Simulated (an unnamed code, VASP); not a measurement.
**CdF2 in VASP and in the unnamed code**

The input POSCAR:

```
CdF2
1.0
    0.0000000000      2.6940000000      2.6940000000
    2.6940000000      0.0000000000      2.6940000000
    2.6940000000      2.6940000000      0.0000000000
Cd F
1 2
Direct
   -0.0556792873      0.0556792873     -0.0556792873
    0.2500000000      0.2500000000      0.2500000000
    0.7500000000      0.7500000000      0.7500000000
```

Contents of INCAR.step1:

```
SYSTEM = CdF2
PREC     = Accurate       ! precision mode
ENCUT    = 770            ! plane-wave cutoff, eV
ISMEAR   = 0              ! smearing method
SIGMA    = 0.05           ! smearing width, eV
LREAL    = .FALSE.        ! projectors in reciprocal space
LASPH    = .TRUE.         ! aspherical terms in the spheres
NELM     = 120            ! most SCF steps
NBANDS   = 24             ! bands
GGA      = PE             ! functional
ALGO     = Normal         ! electronic algorithm
EDIFF    = 1E-5           ! SCF threshold, eV
LWAVE    = .TRUE.         ! write WAVECAR
LCHARG   = .FALSE.        ! write CHGCAR
GGA_COMPAT= .FALSE.
```

Contents of INCAR.step2:

```
SYSTEM = CdF2
PREC     = Accurate       ! precision mode
ENCUT    = 770            ! plane-wave cutoff, eV
EDIFF    = 1E-6           ! SCF threshold, eV
ISMEAR   = 0              ! smearing method
SIGMA    = 0.05           ! smearing width, eV
LREAL    = .FALSE.        ! projectors in reciprocal space
LASPH    = .TRUE.         ! aspherical terms in the spheres
NELM     = 120            ! most SCF steps
ALGO     = Normal         ! electronic algorithm
ISIF     = 2              ! what is computed and relaxed
LWAVE    = .FALSE.        ! write WAVECAR
LCHARG   = .FALSE.        ! write CHGCAR
METAGGA  = R2SCAN         ! meta-GGA
LMIXTAU  = .TRUE.       
NBANDS   = 24             ! bands
ISTART   = 1            
GGA_COMPAT= .FALSE.
```

KPOINTS

```
Automatic mesh
0
G
  8 8 8
  0 0 0
```

Input for the unnamed code:

```yaml
crystal:
  lattice:
    - [0.0, 2.694, 2.694]
    - [2.694, 0.0, 2.694]
    - [2.694, 2.694, 0.0]
  atoms:
    - { symbol: Cd, position: [-0.0556792873, 0.0556792873, -0.0556792873] }
    - { symbol: F, position: [0.25, 0.25, 0.25] }
    - { symbol: F, position: [0.75, 0.75, 0.75] }
basis:
  ecutwfc: 500
kpoints:
  mp_grid: { grid: [8, 8, 8] }
hamiltonian:
  xc: r2scan
scf:
  occupations: { method: gaussian, width: 0.05 }
output:
  forces: true
  stress: true
  eigenvalues: true
  write_density: true
  write_potential: true
  elf: true
  volumetric_format: npy
```

Alike in both runs: task single point; functional r2SCAN; k mesh 8 × 8 × 8; occupations gaussian, width 0.05 eV; no spin polarisation.

|  | VASP | unnamed code |
| --- | --- | --- |
| version | VASP 6.6.1 | unnamed code |
| potentials or method | VASP PAW PBE potentials, release 64 (Cd_sv_GW, F) | scalar-relativistic, plane waves, PAW |
| plane-wave cutoff (eV) | 770 | 500 |
| valence electrons in the cell | 34 | 34 |

VASP gave:

- gap on the k mesh at the Fermi level (eV): 3.68
- least direct gap on the mesh (eV): 4.30
- pressure (GPa): 4.6
- traceless stress, the component that is largest in VASP (GPa): -2.72
- rms of the force components (eV/Å): 0.649

Task: What did the unnamed code give for the same quantities?

Result: gap on the k mesh at the Fermi level (eV): 3.68; least direct gap on the mesh (eV): 4.30; pressure (GPa): 5.0; traceless stress, the component that is largest in VASP (GPa): -2.71; rms of the force components (eV/Å): 0.648.

VASP's potentials were made for PBE, not for r2SCAN. Atom by atom the forces differ by 0.001 eV/Å (rms over components). The functional is the same, so the differences come from potentials, cutoffs and numerics.

Cost of the runs:

- unnamed code: 13 s of wall time on 1 thread of an Arm Neoverse V1, started by `dft run input.yaml --threads 1 --pin off --max-ram 2560MiB --backend cpu --events-out ev --progress --plain --runs-dir out`.

Each run was timed once on a host shared with other jobs, which can slow it. A time includes anything else that the run computed. The unnamed code was a development build. These times show the scale of the cost.
